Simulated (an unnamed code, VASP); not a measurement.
Two plane-wave programs on W

Contents of INCAR:

```
  PREC = Accurate
  ENCUT = 520
  EDIFF = 1E-7
  ISMEAR = 0
  SIGMA = 0.1
  LREAL = F
  LASPH = T
  NELM = 100
  ALGO = Fast
  ISIF = 2
  LWAVE = F
  LCHARG = F
  GGA = PE
  NBANDS = 58
```

KPOINTS

```
Automatic mesh
0
Gamma
  11 11 1
```

File POSCAR:

```
W
1.0
    3.1835485389      0.0000000000      0.0000000000
    0.0000000000      3.1835485389      0.0000000000
    0.0000000000      0.0000000000     14.5506456167
W
7
Direct
    0.5000000000      0.5000000000      0.1718136821
    0.0000000000      0.0000000000      0.2812091214
    0.5000000000      0.5000000000      0.3906045607
    0.0000000000      0.0000000000      0.5000000000
    0.5000000000      0.5000000000      0.6093954393
    0.0000000000      0.0000000000      0.7187908786
    0.5000000000      0.5000000000      0.8281863179
```

Input for the unnamed code:

```yaml
crystal:
  lattice:
    - [3.1835485389, 0.0, 0.0]
    - [0.0, 3.1835485389, 0.0]
    - [0.0, 0.0, 14.5506456167]
  atoms:
    - { symbol: W, position: [0.5, 0.5, 0.1718136821] }
    - { symbol: W, position: [0.0, 0.0, 0.2812091214] }
    - { symbol: W, position: [0.5, 0.5, 0.3906045607] }
    - { symbol: W, position: [0.0, 0.0, 0.5] }
    - { symbol: W, position: [0.5, 0.5, 0.6093954393] }
    - { symbol: W, position: [0.0, 0.0, 0.7187908786] }
    - { symbol: W, position: [0.5, 0.5, 0.8281863179] }
basis:
  ecutwfc: 420
kpoints:
  mp_grid: { grid: [11, 11, 1] }
hamiltonian:
  xc: pbe
scf:
  occupations: { method: gaussian, width: 0.1 }
output:
  forces: true
  stress: true
  eigenvalues: true
```

Alike in both runs: task single point; functional PBE; k mesh 11 × 11 × 1; occupations gaussian, width 0.1 eV; no spin polarisation.

|  | VASP | unnamed code |
| --- | --- | --- |
| version | VASP 6.6.1 | unnamed code |
| potentials or method | VASP PAW PBE potentials, release 64 (W_sv) | scalar-relativistic, plane waves, PAW |
| plane-wave cutoff (eV) | 520 | 420 |
| valence electrons in the cell | 98 | 98 |

|  | VASP | unnamed code | unnamed code less VASP |
| --- | --- | --- | --- |
| gap on the k mesh at the Fermi level (eV) | none | none | - |
| rms of the force components (eV/Å) | 0.682 | 0.685 | +0.0034 |

Atom by atom the forces differ by 0.010 eV/Å (rms over components). A gap of «none» marks a metal or a gap that the smearing closes.

Neither program's run includes spin-orbit coupling.

Time and hardware:

|  | unnamed code | VASP |
| --- | --- | --- |
| wall time | 5.1 s | not given |
| run on | 2 threads | 1 core |
| processor | Arm Neoverse V1 | Intel Xeon 6975P-C (Granite Rapids) |
| launch command | `dft run input.yaml --threads 2 --pin off --max-ram 5632MiB --backend cpu --events-out ev --progress --plain --runs-dir out` | `mpirun -np 1 vasp_std > vasp.out` |

Each run was timed once on a shared host, so it is rough. A run may also have computed things that aren't shown. The unnamed code was a development build. These times show the scale of the cost.
